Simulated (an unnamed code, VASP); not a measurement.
Two plane-wave programs on ZrN2

```
Zr N
1.0
    -2.10024    2.10024    5.27767
     2.10024   -2.10024    5.27767
     2.10024    2.10024   -5.27767
Zr N
2 4
Cartesian
  0.0000 0.0000 0.0000
  0.0000 2.1002 2.6388
  0.0000 0.0000 8.3333
  0.0000 0.0000 2.2220
  0.0000 2.1002 4.8608
  0.0000 2.1002 0.4168
```

Alike in both runs: functional PBE; k mesh 12 × 12 × 12; occupations gaussian, width 0.1 eV; no spin polarisation.

The unnamed code relaxed the structure, and its values are those at the end. VASP's run is a single point on that final structure, the one shown.

|  | VASP | unnamed code |
| --- | --- | --- |
| version | VASP 6.6.1 | unnamed code |
| potentials or method | VASP PAW PBE potentials, release 64 (Zr_sv, N), cutoff 520 eV | scalar-relativistic, plane waves, PAW |
| valence electrons in the cell | 44 | 44 |

The unnamed code gave:

| Item | Value |
| --- | --- |
| gap on the k mesh at the Fermi level (eV) | none |
| pressure (GPa) | 0.0 |

Problem. Which values does VASP return?

Solution. gap on the k mesh at the Fermi level (eV): none; pressure (GPa): 0.1.

A gap of «none» marks a metal or a gap that the smearing closes. The functional is the same, so the differences come from potentials, cutoffs and numerics.

Cost of the runs:

- unnamed code: 169 s of wall time on 1 thread of an Intel Xeon Platinum 8259CL (Skylake/Cascade Lake), started by `dft run input.yaml --threads 1 --pin off --max-ram 2560MiB --backend cpu --events-out ev --progress --plain --runs-dir out`.

Each run was timed once on a shared host, so it is rough. The unnamed code's time covers its whole relaxation, of 7 steps. The unnamed code was a development build. These times show the scale of the cost.
